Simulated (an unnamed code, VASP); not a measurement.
## Two plane-wave programs on GaP

File INCAR:

```
PREC     = Accurate       # precision mode
ENCUT    = 400            # plane-wave cutoff, eV
EDIFF    = 1E-6           # SCF threshold, eV
ISMEAR   = 0              # smearing method
SIGMA    = 0.05           # smearing width, eV
LREAL    = F              # projectors in reciprocal space
LASPH    = T              # aspherical terms in the spheres
NELM     = 120            # most SCF steps
ALGO     = Normal         # electronic algorithm
ISIF     = 2              # what is computed and relaxed
LWAVE    = F              # write WAVECAR
LCHARG   = T              # write CHGCAR
LDIPOL   = T            
IDIPOL   = 3            
DIPOL    = 0.5 0.5 0.392
GGA      = PE             # functional
IVDW     = 12             # dispersion correction
LELF     = T              # ELF
LVHAR    = T            
LVACPOTAV= T            
NBANDS   = 26             # bands
GGA_COMPAT= F            
NELMDL   = -8
```

KPOINTS

```
regular mesh
0
Gamma
  9 9 1
```

Contents of POSCAR:

```
GaP
1.0
    3.8810979877      0.0000000000      0.0000000000
   -1.9405489939      3.3611294519      0.0000000000
    0.0000000000      0.0000000000     18.2908083458
Ga P
2 2
Direct
    0.3333333333      0.6666666667      0.2676428554
    0.6666666667      0.3333333333      0.5385660469
    0.6666666667      0.3333333333      0.2460252119
    0.3333333333      0.6666666667      0.5169484035
```

Input for the unnamed code:

```yaml
crystal:
  lattice:
    - [3.8810979877, 0.0, 0.0]
    - [-1.9405489939, 3.3611294519, 0.0]
    - [0.0, 0.0, 18.2908083458]
  atoms:
    - { symbol: Ga, position: [0.3333333333, 0.6666666667, 0.2676428554] }
    - { symbol: P, position: [0.6666666667, 0.3333333333, 0.2460252119] }
    - { symbol: Ga, position: [0.6666666667, 0.3333333333, 0.5385660469] }
    - { symbol: P, position: [0.3333333333, 0.6666666667, 0.5169484035] }
basis:
  ecutwfc: 420
kpoints:
  mp_grid: { grid: [9, 9, 1] }
hamiltonian:
  xc: pbe
  dispersion: d3bj
scf:
  occupations: { method: gaussian, width: 0.05 }
output:
  forces: true
  eigenvalues: true
efield:
  axis: 3
  dipole_correction: true
  ramp_width: 0.04
```

Alike in both runs: task single point; functional PBE; dispersion D3(BJ); k mesh 9 × 9 × 1; occupations gaussian, width 0.05 eV; no spin polarisation.

|  | VASP | unnamed code |
| --- | --- | --- |
| version | VASP 6.6.1 | unnamed code |
| potentials or method | VASP PAW PBE potentials, release 64 (Ga_d, P), cutoff 400 eV | scalar-relativistic, plane waves, PAW |
| valence electrons in the cell | 36 | 36 |

|  | VASP | unnamed code | unnamed code less VASP |
| --- | --- | --- | --- |
| gap on the k mesh at the Fermi level (eV) | 0.92 | 0.91 | -0.017 |
| least direct gap on the mesh (eV) | 1.33 | 1.33 | -0.006 |
| rms of the force components (eV/Å) | 0.029 | 0.029 | -0.0007 |

Run times:

- unnamed code: 6.7 s of wall time on 1 thread of an Arm Neoverse V2, started by `dft run input.yaml --threads 1 --pin off --max-ram 3072MiB --backend cpu --events-out ev --progress --plain --runs-dir out`.

Each time is that of a single run on a host shared with other jobs, which can slow it. A run may also have computed things that aren't shown. The unnamed code was a development build. These times show the scale of the cost.
